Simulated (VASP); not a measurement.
# Zn3GeO (Pm-3m) in VASP: further runs, part 2 of 2

VASP 6.6.1. Earlier steps stand in the parts before.

### Step 3. Single point, PBE

This run uses another cell than the first one, of 15.14 Å³/atom.

INCAR reads:

```
SYSTEM = Zn3GeO
  ALGO = Normal
  EDIFF = 1E-6
  ENCUT = 520
  GGA = PE
  ISIF = 2
  ISMEAR = 0
  LASPH = .TRUE.
  LCHARG = .FALSE.
  LREAL = .FALSE.
  LWAVE = .FALSE.
  NBANDS = 36
  NELM = 100
  PREC = Accurate
  SIGMA = 0.1
```

KPOINTS reads:

```
k-points
0
G
  10 10 10
  0 0 0
```

POSCAR reads:

```
Zn3GeO
1.0
    4.2301132646      0.0000000000      0.0000000000
    0.0000000000      4.2301132646      0.0000000000
    0.0000000000      0.0000000000      4.2301132646
Zn Ge O
3 1 1
Direct
    0.5000000000      0.5000000000      0.0000000000
    0.5000000000      0.0000000000      0.5000000000
    0.0000000000      0.5000000000      0.5000000000
    0.0000000000      0.0000000000      0.0000000000
    0.5000000000      0.5000000000      0.5000000000
```

Potentials or basis: VASP PAW PBE potentials, release 64 (Zn, Ge_d, O).

Run with:

```sh
cat potpaw_PBE.64/Zn/POTCAR potpaw_PBE.64/Ge_d/POTCAR potpaw_PBE.64/O/POTCAR > POTCAR
mpirun -np 1 vasp_std > vasp.out
```

OUTCAR:

```text
SYSTEM = Zn3GeO
   EDIFF = 1E-6
   ENCUT = 520
   GGA = PE
   ISIF = 2
   ISMEAR = 0
   LASPH = .TRUE.
   LREAL = .FALSE.
   NELM = 100
   PREC = Accurate

 ion  position               nearest neighbor table
   1  0.500  0.500  0.000-   5 2.12   5 2.12   2 2.99   2 2.99   3 2.99   3 2.99   2 2.99   2 2.99
                             3 2.99   3 2.99
   2  0.500  0.000  0.500-   5 2.12   5 2.12   1 2.99   1 2.99   1 2.99   3 2.99   3 2.99   1 2.99
                             3 2.99   3 2.99
   3  0.000  0.500  0.500-   5 2.12   5 2.12   1 2.99   1 2.99   2 2.99   1 2.99   2 2.99   2 2.99
                             1 2.99   2 2.99
   4  0.000  0.000  0.000-
   5  0.500  0.500  0.500-   1 2.12   2 2.12   3 2.12   1 2.12   2 2.12   3 2.12

  LATTYP: Found a simple cubic cell.
 ALAT       =     4.2301132646

  Lattice vectors:

 A1 = (   4.2301132646,   0.0000000000,   0.0000000000)
 A2 = (   0.0000000000,   4.2301132646,   0.0000000000)
 A3 = (   0.0000000000,   0.0000000000,   4.2301132646)

Analysis of symmetry for initial positions (statically):
=====================================================================
 Subroutine PRICEL returns:
 Original cell was already a primitive cell.

 Routine SETGRP: Setting up the symmetry group for a
 simple cubic supercell.

 Subroutine GETGRP returns: Found 48 space group operations
 (whereof 48 operations were pure point group operations)
 out of a pool of 48 trial point group operations.

The static configuration has the point symmetry O_h .

Analysis of symmetry for dynamics (positions and initial velocities):
=====================================================================
 Subroutine PRICEL returns:
 Original cell was already a primitive cell.

 Routine SETGRP: Setting up the symmetry group for a
 simple cubic supercell.

[... 123 lines left out ...]
   EMIN   =  10.00;   EMAX   =-10.00  energy-range for DOS
   EFERMI =   0.00;   METHOD = LEGACY
   ISMEAR =     0;   SIGMA  =   0.10  broadening in eV -4-tet -1-fermi 0-gaus
   EFERMI_NEDOS =   21; number of points for ismear=-14 and -15
   IALGO  =     38    algorithm
   IMIX   =      4    mixing-type and parameters
     AMIX     =   0.40;   BMIX     =  1.00
     AMIX_MAG =   1.60;   BMIX_MAG =  1.00
  volume/ion in A,a.u.               =      15.14       102.16
  Fermi-wavevector in a.u.,A,eV,Ry     =   1.480649  2.798021 29.828353  2.192322
  Thomas-Fermi vector in A             =   2.594657
   LORBIT       =      0    0 simple, 1 ext, 2 COOP (PROOUT), +10 PAW based schemes
   GGA     = PE    functional components
   LHFCALC =     F    Hartree Fock is set to
   AEXX    =    0.0000 exact exchange contribution
   IVDW    =     0    specifies the selected vdW correction
   LEPSILON=     F    determine dielectric tensor
   LRPA    =     F    only Hartree local field effects (RPA)
 non-spin polarized calculation
 Gauss-broadening in eV      SIGMA  =   0.10
  energy-cutoff  :      520.00
  volume of cell :       75.69
 maximum number of plane-waves:      2056
 NGX is ok and might be reduce to    32

 number of electron      56.0000084 magnetization

 Free energy of the ion-electron system (eV)
  ---------------------------------------------------
  ext. energy  EPLUGINS =         0.00000000
  ---------------------------------------------------
  free energy    TOTEN  =       -13.24545025 eV

  energy without entropy =      -13.23252402  energy(sigma->0) =      -13.23898714

 E-fermi :   3.9592     XC(G=0): -11.2061

 val. band max:        3.9540701687   @ k =   0.5000   0.5000   0.3000
 cond. band min:       3.9663429282   @ k =   0.5000   0.3000   0.1000
 fundamental gap:      0.0122727594
 Fermi energy:         3.9591613019

 k-point     1 :       0.0000    0.0000    0.0000
  band No.  band energies     occupation
      1     -20.2091      2.00000
      2     -20.2091      2.00000
      3     -20.2091      2.00000
      4     -20.2077      2.00000
      5     -20.2077      2.00000
      6     -16.1718      2.00000
[... 925 lines left out ...]
     35       9.8090      0.00000
     36      11.6434      0.00000

 [... further k-points ...]
[... 5 lines left out ...]
  --------------------------------------------------------------------------------------
  -------------------------------------------------------------------------------------
  Total        0.1633083      0.1633083      0.1633083     -0.0000000     -0.0000000     -0.0000000
  in kB        3.4567102      3.4567102      3.4567102     -0.0000000     -0.0000000     -0.0000000
  external PRESSURE =       3.4567102 kB  Pullay stress =       0.0000000 kB

 VOLUME and BASIS-vectors are now :
 -----------------------------------------------------------------------------
  energy-cutoff  :      520.00
  volume of cell :       75.69
      direct lattice vectors                 reciprocal lattice vectors
     4.230113265  0.000000000  0.000000000     0.236400289  0.000000000  0.000000000
     0.000000000  4.230113265  0.000000000     0.000000000  0.236400289  0.000000000
     0.000000000  0.000000000  4.230113265     0.000000000  0.000000000  0.236400289

 POSITION                                       TOTAL-FORCE (eV/Angst)
 -----------------------------------------------------------------------------------
      2.11506      2.11506      0.00000         0.000000      0.000000      0.000000
      2.11506      0.00000      2.11506         0.000000      0.000000      0.000000
      0.00000      2.11506      2.11506         0.000000      0.000000      0.000000
      0.00000      0.00000      0.00000         0.000000      0.000000      0.000000
      2.11506      2.11506      2.11506         0.000000      0.000000      0.000000
 -----------------------------------------------------------------------------------
    total drift:                                0.000000     -0.000000     -0.000000

  FREE ENERGIE OF THE ION-ELECTRON SYSTEM (eV)
  ---------------------------------------------------
  free  energy   TOTEN  =       -13.2454502537 eV

  energy  without entropy=      -13.2325240171  energy(sigma->0) =      -13.23898714
```

OSZICAR:

```text
N       E                     dE             d eps       ncg     rms          rms(c)
DAV:   1     0.468316783121E+03    0.46832E+03   -0.27002E+04  4412   0.319E+03
DAV:   2     0.597545152140E+02   -0.40856E+03   -0.39411E+03  4056   0.644E+02
DAV:   3    -0.118028047010E+02   -0.71557E+02   -0.70440E+02  4272   0.189E+02
DAV:   4    -0.153462825827E+02   -0.35435E+01   -0.35283E+01  4608   0.445E+01
DAV:   5    -0.153989533274E+02   -0.52671E-01   -0.52656E-01  4472   0.576E+00    0.104E+01
DAV:   6    -0.134102880426E+02    0.19887E+01   -0.93863E+00  7048   0.382E+01    0.738E+00
DAV:   7    -0.132681780455E+02    0.14211E+00   -0.26878E+00  4664   0.105E+01    0.438E+00
DAV:   8    -0.132565062018E+02    0.11672E-01   -0.39673E-01  4452   0.431E+00    0.139E+00
DAV:   9    -0.132464612887E+02    0.10045E-01   -0.67890E-02  6320   0.291E+00    0.336E-01
DAV:  10    -0.132454350634E+02    0.10262E-02   -0.15324E-02  5212   0.938E-01    0.917E-02
DAV:  11    -0.132454758338E+02   -0.40770E-04   -0.21942E-03  4368   0.306E-01    0.641E-02
DAV:  12    -0.132454509791E+02    0.24855E-04   -0.35789E-04  4396   0.112E-01    0.161E-02
DAV:  13    -0.132454500989E+02    0.88019E-06   -0.31550E-05  5124   0.782E-02    0.595E-03
DAV:  14    -0.132454502537E+02   -0.15477E-06   -0.52787E-06  4344   0.266E-02
   1 F= -.13245450E+02 E0= -.13238987E+02  d E =-.129262E-01
```

stdout:

```text
POSCAR found type information on POSCAR ZnGeO
 POSCAR found :  3 types and       5 ions
 scaLAPACK will be used
 LDA part: xc-table for (Slater+PW92), standard interpolation
 POSCAR, INCAR and KPOINTS ok, starting setup
 FFT: planning ... GRIDC
 FFT: planning ... GRID_SOFT
 FFT: planning ... GRID
 WAVECAR not read
 entering main loop
```

It took 82 s on 1 thread of Intel Xeon 8259CL, shared host; peak memory 0.27 GiB.

Results:

```
Free energy            : -13.2455 eV
Pressure               : 0.3 GPa
Band gap on the k mesh : zero (bands 28 and 29 overlap by 1.28 eV)
```

### Step 4. Relaxation of cell and atoms, PBE

INCAR reads:

```
SYSTEM = Zn3GeO
PREC = Accurate ; ENCUT = 600
EDIFF = 1E-6 ; ISMEAR = 0
SIGMA = 0.1 ; LREAL = .FALSE.
LASPH = .TRUE. ; NELM = 100
ALGO = Normal ; ISIF = 3
LWAVE = .FALSE. ; LCHARG = .FALSE.
GGA = PE ; IBRION = 2
NSW = 100 ; EDIFFG = -0.01
```

KPOINTS reads:

```
Automatic mesh
0
G
  10 10 10
  0 0 0
```

Changes to POSCAR since step 3:

```diff
@@ -2,5 +2,5 @@
 1.0
-    4.2301132646      0.0000000000      0.0000000000
-    0.0000000000      4.2301132646      0.0000000000
-    0.0000000000      0.0000000000      4.2301132646
+    4.2812873200      0.0000000000      0.0000000000
+    0.0000000000      4.2812873200      0.0000000000
+    0.0000000000      0.0000000000      4.2812873200
 Zn Ge O
```

Run with:

```sh
cat potpaw_PBE.64/Zn/POTCAR potpaw_PBE.64/Ge_d/POTCAR potpaw_PBE.64/O/POTCAR > POTCAR
mpirun -np 1 vasp_std > vasp.out
```

It took 6 min on 1 thread of Intel Xeon 8259CL, shared host; peak memory 0.32 GiB.

The run converged. Its results:

| Quantity | Value |
| --- | --- |
| Free energy | -13.2498 eV |
| Relaxed volume | 15.18 Å³/atom |
| Relaxed cell | a = 4.234 Å, b = 4.234 Å, c = 4.234 Å, α = 90.00°, β = 90.00°, γ = 90.00° |
| Space group after relaxing (to 0.1 Å) | Pm-3m (No. 221) |
| Energy gained by relaxing | 4.1 meV/atom |
| Ionic steps | 3 |
| Pressure after relaxing | 0.0 GPa |
| Band gap on the k mesh | zero (bands 28 and 29 overlap by 1.28 eV) |

Step by step:
| step | energy change (eV) | largest force (eV/Å) | pressure (GPa) | volume (Å³) |
| --- | --- | --- | --- | --- |
| 1 | 0.0000 | 0.0000 | -2.50 | 78.47 |
| 2 | -0.0206 | 0.0000 | 0.22 | 75.72 |
| 3 | -0.0207 | 0.0000 | 0.00 | 75.92 |

Final structure:
```yaml
crystal:
  lattice:
    - [4.23438, 0.00000, 0.00000]
    - [0.00000, 4.23438, 0.00000]
    - [0.00000, 0.00000, 4.23438]
  atoms:
    - { symbol: Zn, position: [0.50000, 0.50000, 0.00000] }
    - { symbol: Zn, position: [0.50000, 0.00000, 0.50000] }
    - { symbol: Zn, position: [0.00000, 0.50000, 0.50000] }
    - { symbol: Ge, position: [0.00000, 0.00000, 0.00000] }
    - { symbol: O, position: [0.50000, 0.50000, 0.50000] }
```

Levels at points of the mesh, in eV from the Fermi level:
```tsv
k point	band 24	band 25	band 26	band 27	band 28	band 29	band 30	band 31	band 32	band 33
(0.00, 0.00, 0.00)	-6.17	-6.17	-0.70	-0.47	-0.47	-0.47	-0.06	-0.06	6.74	6.74
(0.50, 0.00, 0.00)	-5.39	-4.98	-4.49	-0.05	-0.05	1.11	1.96	2.60	3.86	3.86
(0.50, 0.50, 0.00)	-6.08	-4.93	-2.06	-1.53	-1.53	1.35	1.82	3.37	3.37	4.93
(0.50, 0.50, 0.50)	-5.06	-5.06	-3.57	-3.57	-3.57	1.49	1.49	1.49	3.75	8.92
```

### Step 5. The runs side by side

```tsv
task	cell	k mesh	cutoff (eV)	gap on the mesh (eV)	pressure (GPa)
single point	a = 4.281 Å, 5 atoms	4 × 4 × 4	520	none	-2.3
single point	a = 4.230 Å, 5 atoms	10 × 10 × 10	520	none	0.3
relaxation of cell and atoms	relaxed from a = 4.281 Å, 5 atoms	10 × 10 × 10	600	none	0.0
```

Alike in all rows: level PBE; potentials or basis VASP PAW PBE potentials, release 64 (Zn, Ge_d, O); no spin polarisation; smearing gaussian 0.1 eV.

Caveats: some runs use coarse meshes.

Total energies depend on the potentials used, so only differences within one code and one set of settings carry meaning.

The gap in the log of VASP goes by the Fermi energy; the results here count the filled bands.